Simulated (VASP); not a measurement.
# WSe2 in VASP: notebook, part 2 of 2

VASP 6.6.1. Earlier steps stand in the parts before.

**5. Single point, r2SCAN (all W atoms moved +0.025 Å, as atom 1 along Cartesian [0 0 1])**

The input, POSCAR:

```
WSe2
1.0
    3.3143636060      0.0000000000      0.0000000000
   -1.6571818030      2.8703230802      0.0000000000
    0.0000000000      0.0000000000     16.6586759938
W Se
1 2
Direct
    0.0000000000      0.0000000000      0.0015007195
    0.3333333333      0.6666666667      0.0997031696
    0.3333333333      0.6666666667      0.9002968304
```

The input, INCAR.step1:

```
  PREC = Accurate
  ENCUT = 520
  ISMEAR = 0
  SIGMA = 0.05
  LREAL = F
  LASPH = T
  NELM = 100
  NBANDS = 20
  GGA = PE
  ALGO = Normal
  EDIFF = 1E-4
  LWAVE = T
  LCHARG = F
```

The input, INCAR.step2:

```
  PREC = Accurate
  ENCUT = 520
  EDIFF = 1E-7
  ISMEAR = 0
  SIGMA = 0.05
  LREAL = F
  LASPH = T
  NELM = 100
  ALGO = Normal
  ISIF = 2
  LWAVE = F
  LCHARG = F
  METAGGA = R2SCAN
  LMIXTAU = T
  NBANDS = 20
  ISTART = 1
```

The input, KPOINTS:

```
Automatic mesh
0
Gamma
  12 12 2
```

Run with:

```console
$ cat potpaw_PBE.64/W_sv/POTCAR potpaw_PBE.64/Se/POTCAR > POTCAR
$ cp INCAR.step1 INCAR
$ mpirun -np 1 vasp_std > vasp.out
$ cp INCAR.step2 INCAR
$ mpirun -np 1 vasp_std > vasp.out
```

Run time: 24 min. Hardware: 1 thread of Oxide Virtual Turin-like, shared host; peak memory 0.38 GiB.

Results (log left out):

- Free energy: -81.7413 eV
- Largest force: 0.745 eV/Å
- Band gap on the k mesh: 1.64 eV

Forces on the atoms (eV/Å):
```
W    0.000  0.000 -0.745
Se   0.000  0.000  0.428
Se   0.000  0.000  0.318
```

Levels at points of the mesh, in eV from the valence-band top:
```
           k point  band 10  band 11  band 12  band 13  band 14  band 15  band 16  band 17
(0.00, 0.00, 0.00)    -2.23    -1.37    -1.37    -0.24     3.06     3.06     3.31     3.31
(0.50, 0.00, 0.00)    -3.20    -2.22    -1.09    -1.02     2.50     2.90     4.06     4.65
(0.00, 0.00, 0.50)    -2.23    -1.37    -1.37    -0.24     3.06     3.06     3.31     3.31
(0.50, 0.00, 0.50)    -3.20    -2.22    -1.09    -1.02     2.50     2.90     4.06     4.65
```

Caveat: the cell differs from its parent crystal (all W atoms moved +0.025 Å, as atom 1 along Cartesian [0 0 1]); there is no dipole correction, which matters where the two faces differ; the PAW data sets were made with another functional, which shifts forces and pressure a little; spin-orbit coupling is left out, which moves the levels of the heavy elements.

**6. Single point, r2SCAN (all W atoms moved +0.087 Å, as atom 1 along Cartesian [0 0 1])**

Edit POSCAR of step 5 so:

```diff
@@ -8,3 +8,3 @@
 Direct
-    0.0000000000      0.0000000000      0.0015007195
+    0.0000000000      0.0000000000      0.0052525183
     0.3333333333      0.6666666667      0.0997031696
```

The input, INCAR.step1:

```
SYSTEM = WSe2
  PREC = Accurate
  ENCUT = 520
  ISMEAR = 0
  SIGMA = 0.05
  LREAL = .False.
  LASPH = .True.
  NELM = 60
  NBANDS = 20
  GGA = PE
  ALGO = Normal
  EDIFF = 1E-4
  LWAVE = .True.
  LCHARG = .False.
```

The input, INCAR.step2:

```
SYSTEM = WSe2
  PREC = Accurate
  ENCUT = 520
  EDIFF = 1E-6
  ISMEAR = 0
  SIGMA = 0.05
  LREAL = .False.
  LASPH = .True.
  NELM = 60
  ALGO = Normal
  ISIF = 2
  LWAVE = .False.
  LCHARG = .True.
  METAGGA = R2SCAN
  LMIXTAU = .True.
  LELF = .True.
  LVHAR = .True.
  NBANDS = 20
  ISTART = 1
```

The input, KPOINTS:

```
regular mesh
0
Gamma
  12 12 2
  0 0 0
```

Potentials or basis: VASP PAW PBE potentials, release 64 (W_sv, Se).

Run with:

```console
$ cat potpaw_PBE.64/W_sv/POTCAR potpaw_PBE.64/Se/POTCAR > POTCAR
$ cp INCAR.step1 INCAR
$ mpirun -np 1 vasp_std > vasp.out
$ cp INCAR.step2 INCAR
$ mpirun -np 1 vasp_std > vasp.out
```

OUTCAR:

```text
SYSTEM = WSe2
   PREC = Accurate
   ENCUT = 520
   EDIFF = 1E-6
   ISMEAR = 0
   LREAL = .False.
   LASPH = .True.
   NELM = 60
   ISIF = 2
   METAGGA = R2SCAN
   ISTART = 1

 ion  position               nearest neighbor table
   1  0.000  0.000  0.005-   2 2.48   2 2.48   2 2.48   3 2.59   3 2.59   3 2.59
   2  0.333  0.667  0.100-   1 2.48   1 2.48   1 2.48
   3  0.333  0.667  0.900-   1 2.59   1 2.59   1 2.59

  LATTYP: Found a hexagonal cell.
 ALAT       =     3.3143636060
 C/A-ratio  =     5.0262065283
[... 746 lines left out ...]

  FORCE on cell =-STRESS in cart. coord.  units (eV):
  Direction    XX          YY          ZZ          XY          YZ          ZX
  --------------------------------------------------------------------------------------
  -------------------------------------------------------------------------------------
  Total        0.3864540      0.3864540      0.3399518     -0.0000000      0.0000000      0.0000000
  in kB        3.9069424      3.9069424      3.4368176     -0.0000000      0.0000000      0.0000000
  external PRESSURE =       3.7502342 kB  Pullay stress =       0.0000000 kB

 VOLUME and BASIS-vectors are now :
 -----------------------------------------------------------------------------
  energy-cutoff  :      520.00
  volume of cell :      158.48
      direct lattice vectors                 reciprocal lattice vectors
     3.314363606  0.000000000  0.000000000     0.301717047  0.174196418  0.000000000
    -1.657181803  2.870323080  0.000000000     0.000000000  0.348392837  0.000000000
     0.000000000  0.000000000 16.658675994     0.000000000  0.000000000  0.060028780

 POSITION                                       TOTAL-FORCE (eV/Angst)
 -----------------------------------------------------------------------------------
      0.00000      0.00000      0.08750         0.000000     -0.000000     -2.602844
     -0.00000      1.91355      1.66092         0.000000     -0.000000      1.475365
     -0.00000      1.91355     14.99775        -0.000000      0.000000      1.127480
 -----------------------------------------------------------------------------------
    total drift:                               -0.000000      0.000000     -0.000123

  FREE ENERGIE OF THE ION-ELECTRON SYSTEM (eV)
  ---------------------------------------------------
  free  energy   TOTEN  =       -81.6365684294 eV

  energy  without entropy=      -81.6365684294  energy(sigma->0) =      -81.63656843
```

OUTCAR.step1:

```text
SYSTEM = WSe2
   PREC = Accurate
   ENCUT = 520
   ISMEAR = 0
   LREAL = .False.
   LASPH = .True.
   NELM = 60
[... 777 lines left out ...]
      0.00000      0.00000      0.08750         0.000000      0.000000     -2.566918
     -0.00000      1.91355      1.66092        -0.000000      0.000000      1.796728
     -0.00000      1.91355     14.99775         0.000000     -0.000000      0.770190
 -----------------------------------------------------------------------------------
    total drift:                                0.000000     -0.000000      0.000083

  FREE ENERGIE OF THE ION-ELECTRON SYSTEM (eV)
  ---------------------------------------------------
  free  energy   TOTEN  =       -21.5018143930 eV

  energy  without entropy=      -21.5018143930  energy(sigma->0) =      -21.50181439
```

OSZICAR.step1:

```text
N       E                     dE             d eps       ncg     rms          rms(c)
DAV:   1     0.168099488033E+03    0.16810E+03   -0.12139E+04  1800   0.110E+03
DAV:   2    -0.909655475299E+01   -0.17720E+03   -0.17078E+03  1924   0.257E+02
DAV:   3    -0.222583347844E+02   -0.13162E+02   -0.13048E+02  2068   0.641E+01
DAV:   4    -0.224901836977E+02   -0.23185E+00   -0.23128E+00  1920   0.929E+00
DAV:   5    -0.224941569450E+02   -0.39732E-02   -0.39729E-02  1864   0.134E+00    0.209E+01
DAV:   6    -0.217152557306E+02    0.77890E+00   -0.52147E+00  1616   0.143E+01    0.715E+00
DAV:   7    -0.216026682531E+02    0.11259E+00   -0.21648E+00  1652   0.718E+00    0.422E+00
DAV:   8    -0.215042808637E+02    0.98387E-01   -0.47643E-01  1796   0.407E+00    0.771E-01
DAV:   9    -0.215033443154E+02    0.93655E-03   -0.25007E-02  2000   0.936E-01    0.517E-01
DAV:  10    -0.215023679063E+02    0.97641E-03   -0.25914E-03  1788   0.367E-01    0.132E-01
DAV:  11    -0.215019812269E+02    0.38668E-03   -0.41688E-04  1876   0.112E-01    0.977E-02
DAV:  12    -0.215018773661E+02    0.10386E-03   -0.94283E-05  1372   0.491E-02    0.290E-02
DAV:  13    -0.215017424107E+02    0.13496E-03   -0.16988E-04  1580   0.512E-02    0.256E-02
DAV:  14    -0.215018143930E+02   -0.71982E-04   -0.33580E-05  1200   0.277E-02
   1 F= -.21501814E+02 E0= -.21501814E+02  d E =-.720704E-11
```

Run time: 19 min. Hardware: 1 thread of Oxide Virtual Turin-like, shared host; peak memory 0.37 GiB.

Results:

```
Free energy            : -81.6366 eV
Largest force          : 2.603 eV/Å
Band gap on the k mesh : 1.65 eV
```

Forces on the atoms (eV/Å):
```
W    0.000  0.000 -2.603
Se   0.000  0.000  1.475
Se   0.000  0.000  1.127
```

Caveat: the cell differs from its parent crystal (all W atoms moved +0.087 Å, as atom 1 along Cartesian [0 0 1]); there is no dipole correction, which matters where the two faces differ; the PAW data sets were made with another functional, which shifts forces and pressure a little; spin-orbit coupling is left out, which moves the levels of the heavy elements.

**7. Single point, r2SCAN (all W atoms moved +0.062 Å, as atom 1 along Cartesian [0 0 1])**

Edit POSCAR of step 6 so:

```diff
@@ -8,3 +8,3 @@
 Direct
-    0.0000000000      0.0000000000      0.0052525183
+    0.0000000000      0.0000000000      0.0037517988
     0.3333333333      0.6666666667      0.0997031696
```

The input, INCAR.step1:

```
  PREC = Accurate
  ENCUT = 520
  ISMEAR = 0
  SIGMA = 0.05
  LREAL = F
  LASPH = T
  NELM = 100
  NBANDS = 20
  GGA = PE
  ALGO = Normal
  EDIFF = 1E-4
  LWAVE = T
  LCHARG = F
```

The input, INCAR.step2:

```
  PREC = Accurate
  ENCUT = 520
  EDIFF = 1E-6
  ISMEAR = 0
  SIGMA = 0.05
  LREAL = F
  LASPH = T
  NELM = 100
  ALGO = Normal
  ISIF = 2
  LWAVE = F
  LCHARG = T
  METAGGA = R2SCAN
  LMIXTAU = T
  LELF = T
  LVHAR = T
  NBANDS = 20
  ISTART = 1
```

The input, KPOINTS:

```
regular mesh
0
Gamma
  12 12 2
```

Run with:

```console
$ cat potpaw_PBE.64/W_sv/POTCAR potpaw_PBE.64/Se/POTCAR > POTCAR
$ cp INCAR.step1 INCAR
$ mpirun -np 1 vasp_std > vasp.out
$ cp INCAR.step2 INCAR
$ mpirun -np 1 vasp_std > vasp.out
```

Wall time 18 min (1 thread of Oxide Virtual Turin-like, shared host); peak memory 0.37 GiB.

It converged, with:

```yaml
Free_energy: -81.6924 eV
Largest_force: 1.862 eV/Å
Band_gap_on_the_k_mesh: 1.64 eV
```

Forces in eV/Å, atoms in the order of the input:
```
W    0.000  0.000 -1.862
Se   0.000  0.000  1.042
Se   0.000  0.000  0.820
```

Levels at points of the mesh, in eV from the valence-band top:
```
           k point  band 11  band 12  band 13  band 14  band 15  band 16
(0.00, 0.00, 0.00)    -1.32    -1.32    -0.18     2.99     2.99     3.43
(0.50, 0.00, 0.00)    -2.21    -1.06    -0.99     2.51     2.90     4.03
(0.00, 0.00, 0.50)    -1.32    -1.32    -0.18     2.99     2.99     3.43
(0.50, 0.00, 0.50)    -2.21    -1.06    -0.99     2.51     2.90     4.03
```

Caveat: the cell differs from its parent crystal (all W atoms moved +0.062 Å, as atom 1 along Cartesian [0 0 1]); there is no dipole correction, which matters where the two faces differ; the PAW data sets were made with another functional, which shifts forces and pressure a little; spin-orbit coupling is left out, which moves the levels of the heavy elements.

**8. Summary**

```csv
cell,gap on the mesh (eV),largest force (eV/Å)
"as given, atomic positions A",1.65,2.97
"as given, atomic positions B",1.65,2.23
"as given, atomic positions C",1.64,1.49
"as given, atomic positions D",1.64,0.75
"as given, atomic positions E",1.65,2.60
"as given, atomic positions F",1.64,1.86
```

Alike in all rows: task single point; level r2SCAN; potentials or basis VASP PAW PBE potentials, release 64 (W_sv, Se); no spin polarisation; k mesh 12 × 12 × 2; cutoff (eV) 520; smearing gaussian 0.05 eV.

Caveats: there is no dipole correction, which matters where the two faces differ; the PAW data sets were made with another functional, which shifts forces and pressure a little; spin-orbit coupling is left out, which moves the levels of the heavy elements.

Total energies depend on the potentials used, so only differences within one code and one set of settings carry meaning.
